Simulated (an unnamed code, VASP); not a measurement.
**YF5: VASP beside the unnamed code**

```xyz
6
Lattice="4.2855 0.0000 0.0000 -2.1428 3.7114 0.0000 0.0000 0.0000 4.4516" Properties=species:S:1:pos:R:3 pbc="T T T"
Y     0.0000    0.0000    2.2258
F     2.1428    1.2371    3.1709
F     2.1428    1.2371    1.2807
F     0.0000    2.4743    1.2807
F     0.0000    2.4743    3.1709
F     0.0000    0.0000    0.0000
```

Change from the starting cell: species swapped into the BaSn5 type (P6/mmm, No. 191).

Alike in both runs: functional PBE; k mesh 12 × 12 × 8; occupations gaussian, width 0.01 eV; collinear spin.

The unnamed code relaxed the structure, and its values are those at the end. VASP's run is a single point on that final structure, the one shown.

|  | VASP | unnamed code |
| --- | --- | --- |
| version | VASP 6.6.1 | unnamed code |
| potentials or method | VASP PAW PBE potentials, release 64 (Y_sv, F) | scalar-relativistic, plane waves, PAW |
| plane-wave cutoff (eV) | 520 | 420 |
| valence electrons in the cell | 46 | 46 |

The unnamed code gave:

```
gap on the k mesh at the Fermi level (eV)                     : 0.11
least direct gap on the mesh (eV)                             : 0.11
pressure (GPa)                                                : 0.0
rms of the force components (eV/Å)                            : 0.001
net moment per atom (μB)                                      : 0.33
size of the moment on the site where the two differ most (μB) : 0.01
```

Estimate VASP's values.

gap on the k mesh at the Fermi level (eV): 0.11; least direct gap on the mesh (eV): 0.11; pressure (GPa): -0.3; rms of the force components (eV/Å): 0.011; net moment per atom (μB): 0.33; size of the moment on the site where the two differ most (μB): 0.03.

Site moments also hang on the region over which each program counts them.

Run times:

|  | VASP | unnamed code |
| --- | --- | --- |
| wall time | not given | 282 s |
| run on | 1 core | 1 thread |
| processor | Intel Xeon 8259CL | Intel Xeon at 2.5 GHz (Skylake/Cascade Lake) |
| launch command | `mpirun -np 1 vasp_std > vasp.out` | `dft run input.yaml --threads 1 --pin off --max-ram 2560MiB --backend cpu --events-out ev --progress --plain --runs-dir out` |

Each time is that of a single run on a shared host, so it is rough. The unnamed code's time covers its whole relaxation, of 6 steps. The unnamed code was a development build. These times show the scale of the cost.
